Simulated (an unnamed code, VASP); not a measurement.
# Two plane-wave programs on CrCuO2

Contents of INCAR:

```
PREC = Accurate ; ENCUT = 600
EDIFF = 1E-6 ; ISMEAR = -1
SIGMA = 0.08 ; LREAL = False
LASPH = True ; NELM = 200
ALGO = Normal ; ISIF = 2
LWAVE = False ; LCHARG = False
ISPIN = 2 ; MAGMOM = 3 0 0 0
LORBIT = 11 ; LMAXMIX = 4
GGA = PS ; NBANDS = 30
GGA_COMPAT = False
```

The input KPOINTS:

```
regular mesh
0
Gamma
  11 11 11
```

POSCAR

```
CrCuO2
1.0
    1.5158583831      0.8751812455      5.8117930878
   -1.5158583831      0.8751812455      5.8117930878
    0.0000000000     -1.7503624911      5.8117930878
Cr Cu O
1 1 2
Direct
    0.5000000000      0.5000000000      0.5000000000
    0.0000000000      0.0000000000      0.0000000000
    0.1079200000      0.1079200000      0.1079200000
    0.8920800000      0.8920800000      0.8920800000
```

Input for the unnamed code:

```yaml
crystal:
  lattice:
    - [1.5158583831, 0.8751812455, 5.8117930878]
    - [-1.5158583831, 0.8751812455, 5.8117930878]
    - [0.0, -1.7503624911, 5.8117930878]
  atoms:
    - { symbol: Cr, position: [0.5, 0.5, 0.5], spin: 3.0 }
    - { symbol: Cu, position: [0.0, 0.0, 0.0] }
    - { symbol: O, position: [0.10792, 0.10792, 0.10792] }
    - { symbol: O, position: [0.89208, 0.89208, 0.89208] }
magnetization:
  spin_polarized: true
kpoints:
  mp_grid: { grid: [11, 11, 11] }
scf:
  occupations: { method: fermi_dirac, width: 0.08 }
  lower_state_search: "off"
hamiltonian:
  xc: pbesol
  pseudopotentials: { kind: paw }
output:
  forces: true
  stress: true
  eigenvalues: true
  populations: true
```

Change from the starting cell: volume scaled by 1.06, PAW files.

Alike in both runs: task single point; functional PBEsol; k mesh 11 × 11 × 11; occupations fermi-dirac, width 0.08 eV; collinear spin.

|  | VASP | unnamed code |
| --- | --- | --- |
| version | VASP 6.6.1 | unnamed code |
| potentials or method | VASP PAW PBE potentials, release 64 (Cr_pv, Cu, O) | PAW with the unnamed code's default frozen-core files, scalar-relativistic |
| plane-wave cutoff (eV) | 600 | 420 |
| valence electrons in the cell | 35 | 45 |

The unnamed code gave:

| Quantity | Value |
| --- | --- |
| pressure (GPa) | -12.6 |
| traceless stress, the component that is largest in VASP (GPa) | -4.41 |
| rms of the force components (eV/Å) | 0.090 |
| net moment per atom (μB) | 0.75 |
| size of the moment on the site where the two differ most (μB) | 2.45 |

What did VASP give for the same quantities?

Pressure (GPa): -12.3; traceless stress, the component that is largest in VASP (GPa): -3.93; rms of the force components (eV/Å): 0.099; net moment per atom (μB): 0.75; size of the moment on the site where the two differ most (μB): 2.86.

VASP's potentials were made for PBE, not for PBEsol. Site moments also hang on the region over which each program counts them. Atom by atom the forces differ by 0.009 eV/Å (rms over components). VASP's potentials hold 35 valence electrons a cell and the unnamed code's 45, so a difference there can come from the potentials and not from the codes.

Cost of the runs:

|  | unnamed code | VASP |
| --- | --- | --- |
| wall time | 34 s | not given |
| run on | 2 threads | 1 core |
| processor | Arm Neoverse N1 | Intel Xeon Platinum 8488C (Sapphire Rapids) |
| launch command | `dft run input.yaml --threads 2 --pin off --max-ram 6144MiB --backend cpu --events-out ev --progress --plain --runs-dir out` | `mpirun -np 1 vasp_std > vasp.out` |

Each run was timed once on a shared host, so it is rough. A run may also have computed things that aren't shown. The unnamed code was a development build.
